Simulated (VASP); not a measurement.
# SnTe2 (P1) in VASP: single point with PBE

Aim: the single point of SnTe2 with PBE.

Program: VASP 6.6.1. These are calculated values, not measurements. Logs are shortened: lines on timing, memory, paths and dates and some standing lists are left out, and cuts for length are marked.

### 1 The cell of the first run

The typed cell holds 3 atoms: a = 5.234 Å, b = 5.234 Å, c = 5.234 Å, α = 60.00°, β = 60.00°, γ = 60.00°.

### 2 Single point, PBE

Contents of INCAR:

```
  PREC = Accurate
  ENCUT = 520
  EDIFF = 1E-6
  ISMEAR = -1
  SIGMA = 0.086
  LREAL = F
  LASPH = T
  NELM = 100
  ALGO = Normal
  ISIF = 2
  LWAVE = F
  LCHARG = F
  GGA = PE
  NBANDS = 20
```

Contents of KPOINTS:

```
regular mesh
0
Gamma
  4 4 4
```

Contents of POSCAR:

```
SnTe2
1.0
    0.0000000000      3.7010376722      3.7010376722
    3.7010376722      0.0000000000      3.7010376722
    3.7010376722      3.7010376722      0.0000000000
Sn Te
1 2
Direct
    0.0089834265     -0.0203767177      0.0023193495
    0.2207013471      0.2676792532      0.2458975240
    0.7814675926      0.7166276690      0.7494427903
```

Potentials or basis: VASP PAW PBE potentials, release 64 (Sn_d, Te).

Started as:

```
$ cat potpaw_PBE.64/Sn_d/POTCAR potpaw_PBE.64/Te/POTCAR > POTCAR
$ mpirun -np 1 vasp_std > vasp.out
```

OUTCAR:

```text
PREC = Accurate
   ENCUT = 520
   EDIFF = 1E-6
   ISMEAR = -1
   LREAL = F
   LASPH = T
   NELM = 100
   ISIF = 2
   GGA = PE

 ion  position               nearest neighbor table
   1  0.009  0.980  0.002-   2 3.04   3 3.15   3 3.18   2 3.18   3 3.19   2 3.24   3 3.30   2 3.37

   2  0.221  0.268  0.246-   1 3.04   1 3.18   1 3.24   1 3.37   3 3.47   3 3.53   3 3.68
   3  0.781  0.717  0.749-   1 3.15   1 3.18   1 3.19   1 3.30   2 3.47   2 3.53   2 3.68

  LATTYP: Found a face centered cubic cell.
 ALAT       =     7.4020753444

  Lattice vectors:

 A1 = (   0.0000000000,   3.7010376722,   3.7010376722)
 A2 = (   3.7010376722,   0.0000000000,   3.7010376722)
 A3 = (   3.7010376722,   3.7010376722,   0.0000000000)

Analysis of symmetry for initial positions (statically):
=====================================================================
 Subroutine PRICEL returns:
 Original cell was already a primitive cell.

 Routine SETGRP: Setting up the symmetry group for a
 face centered cubic supercell.

 Subroutine GETGRP returns: Found  1 space group operations
 (whereof  1 operations were pure point group operations)
 out of a pool of 48 trial point group operations.

The static configuration has the point symmetry C_1 .

Analysis of symmetry for dynamics (positions and initial velocities):
=====================================================================
 Subroutine PRICEL returns:
 Original cell was already a primitive cell.

 Routine SETGRP: Setting up the symmetry group for a
 face centered cubic supercell.

 Subroutine GETGRP returns: Found  1 space group operations
 (whereof  1 operations were pure point group operations)
 out of a pool of 48 trial point group operations.

The dynamic configuration has the point symmetry C_1 .

 Subroutine INISYM returns: Found  1 space group operations
 (whereof  1 operations are pure point group operations),
 and found     1 'primitive' translations

----------------------------------------------------------------------------------------

                                     Primitive cell

  volume of cell :     101.3913

  direct lattice vectors                    reciprocal lattice vectors
     0.000000000  3.701037672  3.701037672    -0.135097247  0.135097247  0.135097247
     3.701037672  0.000000000  3.701037672     0.135097247 -0.135097247  0.135097247
     3.701037672  3.701037672  0.000000000     0.135097247  0.135097247 -0.135097247

  length of vectors
     5.234057671  5.234057671  5.234057671     0.233995296  0.233995296  0.233995296

  position of ions in fractional coordinates (direct lattice)
     0.008983427  0.979623282  0.002319349
     0.220701347  0.267679253  0.245897524
     0.781467593  0.716627669  0.749442790

  ion indices of the primitive-cell ions
   primitive index   ion index
                 1           1
                 2           2
                 3           3

----------------------------------------------------------------------------------------

 KPOINTS: regular mesh

Automatic generation of k-mesh.
 Grid dimensions read from file:
 generate k-points for:    4    4    4

 Generating k-lattice:

  Cartesian coordinates                     Fractional coordinates (reciprocal lattice)
    -0.033774312  0.033774312  0.033774312     0.250000000  0.000000000  0.000000000
     0.033774312 -0.033774312  0.033774312     0.000000000  0.250000000  0.000000000
     0.033774312  0.033774312 -0.033774312     0.000000000  0.000000000  0.250000000

  Length of vectors
     0.058498824  0.058498824  0.058498824

  Shift w.r.t. Gamma in fractional coordinates (k-lattice)
     0.000000000  0.000000000  0.000000000

 Subroutine IBZKPT returns following result:
 ===========================================

 Found     36 irreducible k-points:

 Following reciprocal coordinates:
            Coordinates               Weight
  0.000000  0.000000  0.000000      1.000000
  0.250000  0.000000  0.000000      2.000000
  0.000000  0.250000  0.000000      2.000000
  0.000000  0.000000  0.250000      2.000000
  0.250000  0.250000  0.250000      2.000000
  0.500000  0.000000  0.000000      1.000000
[... 16 lines left out ...]
  0.250000  0.500000  0.500000      2.000000
  0.500000  0.000000  0.250000      2.000000
 [... further k-points ...]
   k-points           NKPTS =     36   k-points in BZ     NKDIM =     36   number of bands    NBANDS=     20
   number of dos      NEDOS =    301   number of ions     NIONS =      3
   total plane-waves  NPLWV =  64000
   dimension x,y,z NGX =    40 NGY =   40 NGZ =   40
   dimension x,y,z NGXF=    80 NGYF=   80 NGZF=   80
   ions per type =               1   2
   NGX,Y,Z   is equivalent  to a cutoff of  12.70, 12.70, 12.70 a.u.
   NGXF,Y,Z  is equivalent  to a cutoff of  25.41, 25.41, 25.41 a.u.
 SYSTEM =  unknown system
   PREC   = accura    normal or accurate (medium, high low for compatibility)
   ISTART =      0    job   : 0-new  1-cont  2-samecut
   ICHARG =      2    charge: 1-file 2-atom 10-const
   ISPIN  =      1    spin polarized calculation?
   LNONCOLLINEAR =      F non collinear calculations
   LSORBIT =      F    spin-orbit coupling
   LASPH  =      T    aspherical Exc in radial PAW
   ENCUT  =  520.0 eV  38.22 Ry    6.18 a.u.   9.73  9.73  9.73*2*pi/ulx,y,z
   NELM   =    100;   NELMIN=  2; NELMDL= -5     # of ELM steps
   EDIFF  = 0.1E-05   stopping-criterion for ELM
   LREAL  =      F    real-space projection
   EDIFFG = 0.1E-04   stopping-criterion for IOM
   NSW    =      0    number of steps for IOM
   IBRION =     -1    ionic relax: 0-MD 1-quasi-New 2-CG
   NFREE  =      0    steps in history (QN), initial steepest desc. (CG)
   ISIF   =      2    stress and relaxation
   ISYM   =      2    0-nonsym 1-usesym 2-fastsym
   POTIM  = 0.5000    time-step for ionic-motion
   TEBEG  =    0.0;   TEEND  =   0.0 temperature during run
   PSTRESS=    0.0 pullay stress
   NELECT =      26.0000    total number of electrons
   NUPDOWN=      -1.0000    fix difference up-down
   EMIN   =  10.00;   EMAX   =-10.00  energy-range for DOS
   EFERMI =   0.00;   METHOD = LEGACY
   ISMEAR =    -1;   SIGMA  =   0.09  broadening in eV -4-tet -1-fermi 0-gaus
   EFERMI_NEDOS =   21; number of points for ismear=-14 and -15
   IALGO  =     38    algorithm
   IMIX   =      4    mixing-type and parameters
     AMIX     =   0.40;   BMIX     =  1.00
     AMIX_MAG =   1.60;   BMIX_MAG =  1.00
  volume/ion in A,a.u.               =      33.80       228.07
  Fermi-wavevector in a.u.,A,eV,Ry     =   1.040078  1.965462 14.718260  1.081762
  Thomas-Fermi vector in A             =   2.174637
   LORBIT       =      0    0 simple, 1 ext, 2 COOP (PROOUT), +10 PAW based schemes
   GGA     = PE    functional components
   LHFCALC =     F    Hartree Fock is set to
   AEXX    =    0.0000 exact exchange contribution
   IVDW    =     0    specifies the selected vdW correction
   LEPSILON=     F    determine dielectric tensor
   LRPA    =     F    only Hartree local field effects (RPA)
 non-spin polarized calculation
  energy-cutoff  :      520.00
  volume of cell :      101.39
 maximum number of plane-waves:      2764
 NGX is ok and might be reduce to    40
   NGX = 19   NGY = 19   NGZ = 19

 number of electron      26.0000000 magnetization

 Free energy of the ion-electron system (eV)
  ---------------------------------------------------
  ext. energy  EPLUGINS =         0.00000000
  ---------------------------------------------------
  free energy    TOTEN  =        -9.70528702 eV

  energy without entropy =       -9.62503127  energy(sigma->0) =       -9.66515915

 E-fermi :   5.5510     XC(G=0):  -9.0660

 val. band max:        5.5399997030   @ k =   0.5000   0.2500   0.0000
 cond. band min:       5.5532774951   @ k =   0.2500   0.0000   0.0000
 fundamental gap:      0.0132777922
 Fermi energy:         5.5510056058

 k-point     1 :       0.0000    0.0000    0.0000
  band No.  band energies     occupation
      1     -15.7684      2.00000
      2     -15.7635      2.00000
      3     -15.7613      2.00000
      4     -15.7535      2.00000
      5     -15.7504      2.00000
      6      -6.8584      2.00000
[... 12 lines left out ...]
     19      10.4141      0.00000
     20      11.1596      0.00000

 k-point     2 :       0.2500    0.0000    0.0000
  band No.  band energies     occupation
      1     -15.7686      2.00000
      2     -15.7628      2.00000
      3     -15.7613      2.00000
      4     -15.7535      2.00000
      5     -15.7505      2.00000
      6      -6.5171      2.00000
[... 12 lines left out ...]
     19      11.7905      0.00000
     20      12.5167      0.00000

 k-point     3 :       0.0000    0.2500    0.0000
  band No.  band energies     occupation
      1     -15.7689      2.00000
      2     -15.7628      2.00000
      3     -15.7606      2.00000
      4     -15.7535      2.00000
      5     -15.7502      2.00000
      6      -6.4778      2.00000
[... 12 lines left out ...]
     19      11.8325      0.00000
     20      12.0687      0.00000

 k-point     4 :       0.0000    0.0000    0.2500
  band No.  band energies     occupation
      1     -15.7681      2.00000
      2     -15.7635      2.00000
      3     -15.7611      2.00000
      4     -15.7533      2.00000
      5     -15.7504      2.00000
      6      -6.4806      2.00000
[... 12 lines left out ...]
     19      11.8672      0.00000
     20      12.2336      0.00000

 k-point     5 :       0.2500    0.2500    0.2500
  band No.  band energies     occupation
      1     -15.7676      2.00000
      2     -15.7643      2.00000
      3     -15.7606      2.00000
      4     -15.7534      2.00000
      5     -15.7503      2.00000
      6      -6.4759      2.00000
[... 12 lines left out ...]
     19      11.8545      0.00000
     20      12.1759      0.00000

 k-point     6 :       0.5000    0.0000    0.0000
  band No.  band energies     occupation
      1     -15.7692      2.00000
      2     -15.7621      2.00000
      3     -15.7611      2.00000
      4     -15.7535      2.00000
      5     -15.7506      2.00000
      6      -5.9010      2.00000
[... 12 lines left out ...]
     19      11.9687      0.00000
     20      12.2382      0.00000

 k-point     7 :       0.0000    0.5000    0.0000
  band No.  band energies     occupation
      1     -15.7695      2.00000
      2     -15.7622      2.00000
      3     -15.7600      2.00000
      4     -15.7534      2.00000
      5     -15.7498      2.00000
      6      -5.6529      2.00000
[... 12 lines left out ...]
     19      11.6411      0.00000
     20      11.9431      0.00000
[... 277 lines left out ...]
 k-point    20 :       0.5000    0.5000    0.2500
  band No.  band energies     occupation
      1     -15.7671      2.00000
      2     -15.7635      2.00000
      3     -15.7609      2.00000
      4     -15.7537      2.00000
      5     -15.7499      2.00000
      6      -5.6988      2.00000
[... 12 lines left out ...]
     19      12.3426      0.00000
     20      13.2401      0.00000

 k-point    21 :       0.0000    0.2500    0.5000
  band No.  band energies     occupation
      1     -15.7679      2.00000
      2     -15.7642      2.00000
      3     -15.7597      2.00000
      4     -15.7532      2.00000
      5     -15.7504      2.00000
      6      -5.6888      2.00000
[... 12 lines left out ...]
     19      12.6142      0.00000
     20      13.0562      0.00000

 k-point    22 :      -0.2500    0.2500   -0.2500
  band No.  band energies     occupation
      1     -15.7698      2.00000
      2     -15.7625      2.00000
      3     -15.7591      2.00000
      4     -15.7532      2.00000
      5     -15.7504      2.00000
      6      -5.6877      2.00000
[... 12 lines left out ...]
     19      12.3584      0.00000
     20      13.0613      0.00000

 k-point    23 :       0.2500    0.5000    0.5000
  band No.  band energies     occupation
      1     -15.7685      2.00000
      2     -15.7636      2.00000
      3     -15.7596      2.00000
      4     -15.7534      2.00000
      5     -15.7502      2.00000
      6      -5.6595      2.00000
[... 12 lines left out ...]
     19      12.0442      0.00000
     20      13.4551      0.00000

 k-point    24 :       0.5000    0.0000    0.2500
  band No.  band energies     occupation
      1     -15.7699      2.00000
      2     -15.7621      2.00000
      3     -15.7598      2.00000
      4     -15.7532      2.00000
      5     -15.7508      2.00000
      6      -5.7766      2.00000
[... 12 lines left out ...]
     19      12.4208      0.00000
     20      13.3918      0.00000

 [... further k-points ...]
[... 5 lines left out ...]
  --------------------------------------------------------------------------------------
  -------------------------------------------------------------------------------------
  Total        0.7129216      0.5670862      1.0344409     -0.0938427     -0.7381641      1.0345814
  in kB       11.2655356      8.9610548     16.3461598     -1.4828950    -11.6644160     16.3483810
  external PRESSURE =      12.1909167 kB  Pullay stress =       0.0000000 kB

 VOLUME and BASIS-vectors are now :
 -----------------------------------------------------------------------------
  energy-cutoff  :      520.00
  volume of cell :      101.39
      direct lattice vectors                 reciprocal lattice vectors
     0.000000000  3.701037672  3.701037672    -0.135097247  0.135097247  0.135097247
     3.701037672  0.000000000  3.701037672     0.135097247 -0.135097247  0.135097247
     3.701037672  3.701037672  0.000000000     0.135097247  0.135097247 -0.135097247

 POSITION                                       TOTAL-FORCE (eV/Angst)
 -----------------------------------------------------------------------------------
      3.63421      0.04183      3.65887         0.070763     -0.092110      0.088028
      1.90077      1.72690      1.80752        -0.204475      0.295593     -0.212196
      5.42598      5.66596      5.54451         0.133712     -0.203482      0.124168
 -----------------------------------------------------------------------------------
    total drift:                               -0.000407     -0.000125      0.000021

  FREE ENERGIE OF THE ION-ELECTRON SYSTEM (eV)
  ---------------------------------------------------
  free  energy   TOTEN  =        -9.7052870211 eV

  energy  without entropy=       -9.6250312750  energy(sigma->0) =       -9.66515915
```

It took 32 s on 1 thread of Intel Xeon 6975P-C (Granite Rapids), shared host; peak memory 0.26 GiB.

Results:

```yaml
Free_energy: -9.7053 eV
Pressure: 1.2 GPa
Largest_force: 0.417 eV/Å
Band_gap_on_the_k_mesh: zero (bands 13 and 14 overlap by 1.56 eV)
```

Forces on the atoms (eV/Å):
```
Sn   0.071 -0.092  0.088
Te  -0.204  0.296 -0.212
Te   0.134 -0.203  0.124
```

Levels at points of the mesh, in eV from the Fermi level:
```csv
k point,band 9,band 10,band 11,band 12,band 13,band 14,band 15,band 16,band 17,band 18
"(0.00, 0.00, 0.00)",-2.77,-2.68,-2.54,-1.96,-1.41,-0.81,0.87,1.72,2.35,4.81
"(0.50, 0.00, 0.00)",-3.14,-2.69,-2.60,-2.39,-2.00,0.41,3.28,3.60,4.29,6.22
"(0.00, 0.50, 0.00)",-3.40,-2.71,-2.30,-1.84,-1.32,0.98,2.91,3.21,4.64,5.53
"(0.00, 0.00, 0.50)",-3.45,-2.54,-2.36,-2.21,-1.49,0.68,2.93,3.46,4.47,5.78
"(0.50, 0.50, 0.50)",-3.46,-2.52,-2.37,-2.13,-1.40,0.77,2.89,3.38,4.52,5.67
"(0.50, 0.50, 0.00)",-4.36,-4.18,-1.74,0.53,0.55,1.06,2.08,4.04,4.17,5.54
"(0.00, 0.50, 0.50)",-4.38,-4.17,-1.74,0.45,0.58,1.10,2.11,4.01,4.24,5.43
"(0.50, 0.00, 0.50)",-4.42,-4.15,-1.73,0.41,0.58,1.14,2.14,4.01,4.27,5.34
```

Caveat: the k points lie up to 0.37 Å⁻¹ apart, too coarse for converged energies and pressures of a metal; the atoms stand as in a frame of molecular dynamics; spin-orbit coupling is left out, which moves the levels of the heavy elements.
